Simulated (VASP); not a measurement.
# Ru (Im-3m) in VASP: notebook

The runs below take Ru through single point, with PBEsol.

Everything below comes from runs of VASP 6.6.1. Logs are shortened: lines on timing, memory, paths and dates and some standing lists are left out, and cuts for length are marked.

### Step 1. The cell of the first run

Symmetry: Im-3m, No. 229, cubic system. The conventional cell has a = 3.018 Å, b = 3.018 Å, c = 3.018 Å, α = 90.00°, β = 90.00°, γ = 90.00°. Within 3.4 Å of Ru (site symmetry m-3m) lie 14 Ru at 2.61 to 3.02 Å.

This isn't the form of Ru at room conditions, which is hcp.

### Step 2. Single point, PBEsol

The input, INCAR:

```
PREC = Accurate
ENCUT = 500
EDIFF = 1E-6
ISMEAR = 0
SIGMA = 0.1
LREAL = F
LASPH = T
NELM = 120
ALGO = Normal
ISIF = 2
LWAVE = F
LCHARG = F
GGA = PS
NBANDS = 13
GGA_COMPAT = F
```

The input, KPOINTS:

```
Automatic mesh
0
Gamma
  10 10 10
```

The input, POSCAR:

```
Ru
1.0
   -1.5090864092      1.5090864092      1.5090864092
    1.5090864092     -1.5090864092      1.5090864092
    1.5090864092      1.5090864092     -1.5090864092
Ru
1
Direct
    0.0000000000      0.0000000000      0.0000000000
```

Potentials or basis: VASP PAW PBE potentials, release 64 (Ru_pv).

Run with:

```
cat potpaw_PBE.64/Ru_pv/POTCAR > POTCAR
mpirun -np 1 vasp_std > vasp.out
```

OUTCAR:

```text
PREC = Accurate
   ENCUT = 500
   EDIFF = 1E-6
   ISMEAR = 0
   LREAL = F
   LASPH = T
   NELM = 120
   ISIF = 2
   GGA = PS

 ion  position               nearest neighbor table
   1  0.000  0.000  0.000-

  LATTYP: Found a body centered cubic cell.
 ALAT       =     3.0181728184

  Lattice vectors:

 A1 = (  -1.5090864092,   1.5090864092,   1.5090864092)
 A2 = (   1.5090864092,  -1.5090864092,   1.5090864092)
 A3 = (   1.5090864092,   1.5090864092,  -1.5090864092)

Analysis of symmetry for initial positions (statically):
=====================================================================
 Subroutine PRICEL returns:
 Original cell was already a primitive cell.

 Routine SETGRP: Setting up the symmetry group for a
 body centered cubic supercell.

 Subroutine GETGRP returns: Found 48 space group operations
 (whereof 48 operations were pure point group operations)
 out of a pool of 48 trial point group operations.

The static configuration has the point symmetry O_h .

Analysis of symmetry for dynamics (positions and initial velocities):
=====================================================================
 Subroutine PRICEL returns:
 Original cell was already a primitive cell.

 Routine SETGRP: Setting up the symmetry group for a
 body centered cubic supercell.

 Subroutine GETGRP returns: Found 48 space group operations
 (whereof 48 operations were pure point group operations)
 out of a pool of 48 trial point group operations.

The dynamic configuration has the point symmetry O_h .

 Subroutine INISYM returns: Found 48 space group operations
 (whereof 48 operations are pure point group operations),
 and found     1 'primitive' translations

----------------------------------------------------------------------------------------

                                     Primitive cell

  volume of cell :      13.7468

  direct lattice vectors                    reciprocal lattice vectors
    -1.509086409  1.509086409  1.509086409     0.000000000  0.331326289  0.331326289
     1.509086409 -1.509086409  1.509086409     0.331326289  0.000000000  0.331326289
     1.509086409  1.509086409 -1.509086409     0.331326289  0.331326289  0.000000000

  length of vectors
     2.613814334  2.613814334  2.613814334     0.468566132  0.468566132  0.468566132

  position of ions in fractional coordinates (direct lattice)
[... 82 lines left out ...]
   NFREE  =      0    steps in history (QN), initial steepest desc. (CG)
   ISIF   =      2    stress and relaxation
   ISYM   =      2    0-nonsym 1-usesym 2-fastsym
   POTIM  = 0.5000    time-step for ionic-motion
   TEBEG  =    0.0;   TEEND  =   0.0 temperature during run
   PSTRESS=    0.0 pullay stress
   NELECT =      14.0000    total number of electrons
   NUPDOWN=      -1.0000    fix difference up-down
   EMIN   =  10.00;   EMAX   =-10.00  energy-range for DOS
   EFERMI =   0.00;   METHOD = LEGACY
   ISMEAR =     0;   SIGMA  =   0.10  broadening in eV -4-tet -1-fermi 0-gaus
   EFERMI_NEDOS =   21; number of points for ismear=-14 and -15
   IALGO  =     38    algorithm
   IMIX   =      4    mixing-type and parameters
     AMIX     =   0.40;   BMIX     =  1.00
     AMIX_MAG =   1.60;   BMIX_MAG =  1.00
  volume/ion in A,a.u.               =      13.75        92.77
  Fermi-wavevector in a.u.,A,eV,Ry     =   1.647088  3.112545 36.911219  2.712898
  Thomas-Fermi vector in A             =   2.736606
   LORBIT       =      0    0 simple, 1 ext, 2 COOP (PROOUT), +10 PAW based schemes
   GGA     = PS    functional components
   LHFCALC =     F    Hartree Fock is set to
   AEXX    =    0.0000 exact exchange contribution
   IVDW    =     0    specifies the selected vdW correction
   LEPSILON=     F    determine dielectric tensor
   LRPA    =     F    only Hartree local field effects (RPA)
 non-spin polarized calculation
 Gauss-broadening in eV      SIGMA  =   0.10
  energy-cutoff  :      500.00
  volume of cell :       13.75
 maximum number of plane-waves:       370
   NGX =  9   NGY =  9   NGZ =  9

 number of electron      13.9999995 magnetization

 Free energy of the ion-electron system (eV)
  ---------------------------------------------------
  ext. energy  EPLUGINS =         0.00000000
  ---------------------------------------------------
  free energy    TOTEN  =        -9.51135993 eV

  energy without entropy =       -9.50142786  energy(sigma->0) =       -9.50639389

 E-fermi :  12.6104     XC(G=0): -14.1932

 val. band max:       12.6095913177   @ k =   0.3000   0.1000   0.1000
 cond. band min:      12.6113675908   @ k =   0.2000   0.0000   0.0000
 fundamental gap:      0.0017762731
 Fermi energy:        12.6103851820

 k-point     1 :       0.0000    0.0000    0.0000
  band No.  band energies     occupation
      1     -29.8812      2.00000
      2     -29.8812      2.00000
      3     -29.8812      2.00000
      4       4.4774      2.00000
      5       9.7641      2.00000
      6       9.7641      2.00000
      7       9.7641      2.00000
      8      12.5319      1.73315
      9      12.5319      1.73315
     10      23.0074      0.00000
     11      29.7533      0.00000
     12      29.7533      0.00000
     13      29.7533      0.00000
[... 354 lines left out ...]
  band No.  band energies     occupation
      1     -30.5626      2.00000
      2     -30.1443      2.00000
      3     -29.9626      2.00000
      4       7.0192      2.00000
      5       8.9070      2.00000
      6       9.8564      2.00000
      7      11.6177      2.00000
      8      12.7161      0.13496
      9      13.4964      0.00000
     10      23.0065      0.00000
     11      27.7517      0.00000
     12      29.0737      0.00000
     13      33.4674      0.00000

 [... further k-points ...]

------------------------ aborting loop because EDIFF is reached ----------------------------------------

  FORCE on cell =-STRESS in cart. coord.  units (eV):
  Direction    XX          YY          ZZ          XY          YZ          ZX
  --------------------------------------------------------------------------------------
  -------------------------------------------------------------------------------------
  Total       -0.0042144     -0.0042144     -0.0042144      0.0000000      0.0000000      0.0000000
  in kB       -0.4911808     -0.4911808     -0.4911808      0.0000000      0.0000000      0.0000000
  external PRESSURE =      -0.4911808 kB  Pullay stress =       0.0000000 kB

 VOLUME and BASIS-vectors are now :
 -----------------------------------------------------------------------------
  energy-cutoff  :      500.00
  volume of cell :       13.75
      direct lattice vectors                 reciprocal lattice vectors
    -1.509086409  1.509086409  1.509086409     0.000000000  0.331326289  0.331326289
     1.509086409 -1.509086409  1.509086409     0.331326289  0.000000000  0.331326289
     1.509086409  1.509086409 -1.509086409     0.331326289  0.331326289  0.000000000

 POSITION                                       TOTAL-FORCE (eV/Angst)
 -----------------------------------------------------------------------------------
      0.00000      0.00000      0.00000        -0.000000     -0.000000      0.000000
 -----------------------------------------------------------------------------------
    total drift:                                0.000000     -0.000000      0.000000

  FREE ENERGIE OF THE ION-ELECTRON SYSTEM (eV)
  ---------------------------------------------------
  free  energy   TOTEN  =        -9.5113599287 eV

  energy  without entropy=       -9.5014278584  energy(sigma->0) =       -9.50639389
```

Wall time 4.1 s (1 thread of Intel Xeon 8481C, shared host); peak memory 0.13 GiB.

What came out:

```
Free energy            : -9.5114 eV
Pressure               : 0.0 GPa
Band gap on the k mesh : zero (bands 7 and 8 overlap by 3.37 eV)
```

Caveat: the PAW data sets were made with another functional, which shifts forces and pressure a little.

### Step 3. Single point, PBEsol

The input, INCAR:

```
  ALGO = Normal
  EDIFF = 1E-6
  ENCUT = 500
  GGA = PS
  GGA_COMPAT = F
  ISIF = 2
  ISMEAR = 0
  LASPH = T
  LCHARG = F
  LREAL = F
  LWAVE = F
  NBANDS = 13
  NELM = 120
  PREC = Accurate
  SIGMA = 0.1
```

The input, KPOINTS:

```
k-points
0
Gamma
  20 20 20
```

The input, POSCAR:

```
Ru
1.0
   -1.5091914890      1.5091914890      1.5091914890
    1.5091914890     -1.5091914890      1.5091914890
    1.5091914890      1.5091914890     -1.5091914890
Ru
1
Direct
    0.0000000000      0.0000000000      0.0000000000
```

Potentials or basis: VASP PAW PBE potentials, release 64 (Ru_pv).

Run with:

```
cat potpaw_PBE.64/Ru_pv/POTCAR > POTCAR
mpirun -np 1 vasp_std > vasp.out
```

OUTCAR:

```text
EDIFF = 1E-6
   ENCUT = 500
   GGA = PS
   ISIF = 2
   ISMEAR = 0
   LASPH = T
   LREAL = F
   NELM = 120
   PREC = Accurate

 ion  position               nearest neighbor table
   1  0.000  0.000  0.000-

  LATTYP: Found a body centered cubic cell.
 ALAT       =     3.0183829780

  Lattice vectors:

 A1 = (  -1.5091914890,   1.5091914890,   1.5091914890)
 A2 = (   1.5091914890,  -1.5091914890,   1.5091914890)
 A3 = (   1.5091914890,   1.5091914890,  -1.5091914890)

Analysis of symmetry for initial positions (statically):
[... 561 lines left out ...]

 [... further k-points ...]

------------------------ aborting loop because EDIFF is reached ----------------------------------------

  FORCE on cell =-STRESS in cart. coord.  units (eV):
  Direction    XX          YY          ZZ          XY          YZ          ZX
  --------------------------------------------------------------------------------------
  -------------------------------------------------------------------------------------
  Total       -0.0034220     -0.0034220     -0.0034220     -0.0000000     -0.0000000      0.0000000
  in kB       -0.3987477     -0.3987477     -0.3987477     -0.0000000     -0.0000000      0.0000000
  external PRESSURE =      -0.3987477 kB  Pullay stress =       0.0000000 kB

 VOLUME and BASIS-vectors are now :
 -----------------------------------------------------------------------------
  energy-cutoff  :      500.00
  volume of cell :       13.75
      direct lattice vectors                 reciprocal lattice vectors
    -1.509191489  1.509191489  1.509191489     0.000000000  0.331303220  0.331303220
     1.509191489 -1.509191489  1.509191489     0.331303220  0.000000000  0.331303220
     1.509191489  1.509191489 -1.509191489     0.331303220  0.331303220  0.000000000

 POSITION                                       TOTAL-FORCE (eV/Angst)
 -----------------------------------------------------------------------------------
      0.00000      0.00000      0.00000        -0.000000      0.000000     -0.000000
 -----------------------------------------------------------------------------------
    total drift:                                0.000000     -0.000000      0.000000

  FREE ENERGIE OF THE ION-ELECTRON SYSTEM (eV)
  ---------------------------------------------------
  free  energy   TOTEN  =        -9.5098680186 eV

  energy  without entropy=       -9.4994836361  energy(sigma->0) =       -9.50467583
```

Wall time 16 s (1 thread of Intel Xeon 8481C, shared host); peak memory 0.16 GiB.

What came out:

```
Free energy            : -9.5099 eV
Pressure               : 0.0 GPa
Band gap on the k mesh : zero (bands 7 and 8 overlap by 3.70 eV)
```

Caveat: the PAW data sets were made with another functional, which shifts forces and pressure a little.
